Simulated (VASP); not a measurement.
B4PdRu2, 7 atoms in the cell. Symmetry: P6/mmm, No. 191, hexagonal system. Conventional cell: a = 4.225 Å, b = 4.225 Å, c = 5.398 Å, α = 90.00°, β = 90.00°, γ = 120.00°. Within 2.3 Å of B (site symmetry 6mm) lie 1 B at 1.70 Å and 1 Pd at 1.85 Å. Within 3.2 Å of B (site symmetry -6m2) lie 9 B at 2.44 to 2.58 Å and 2 Ru at 2.70 Å. Within 3.2 Å of Ru (site symmetry -6m2) lie 3 Ru at 2.44 Å and 3 Pd at 2.44 Å and 8 B at 2.70 to 3.06 Å. Pd (site symmetry 6/mmm) has 2 B at 1.85 Å and 6 Ru at 2.44 Å within 2.5 Å. The cell was generated, and may not be a known phase.

* Program: VASP 6.6.1
* Task: relaxation of cell and atoms
* Functional: PBE
* Potentials or basis: VASP PAW PBE potentials, release 64 (B, Ru_pv, Pd)
* Cutoff: 500 eV
* k mesh: 4 × 4 × 3
* Occupations: gaussian, width 0.2 eV
* Spin: no spin polarisation
* Dipole correction: no
* Further INCAR settings: ALGO = Normal; EDIFF = 1e-07; IBRION = 2; EDIFFG = -0.08; NSW = 36; ISIF = 3

Potentials or basis: VASP PAW PBE potentials, release 64 (B, Ru_pv, Pd).

The run is started by

```sh
$ cat potpaw_PBE.64/B/POTCAR potpaw_PBE.64/Ru_pv/POTCAR potpaw_PBE.64/Pd/POTCAR > POTCAR
$ mpirun -np 1 vasp_std > vasp.out
```

Hardware: 1 thread of Intel Xeon 8481C, on a shared host.

Task: Estimate the wall time of this run.

Result: Wall time 3.5 min on 1 thread of Intel Xeon 8481C (shared host), peak memory 0.21 GiB. Counts: scf iterations 127, k points 8, ion steps 10.
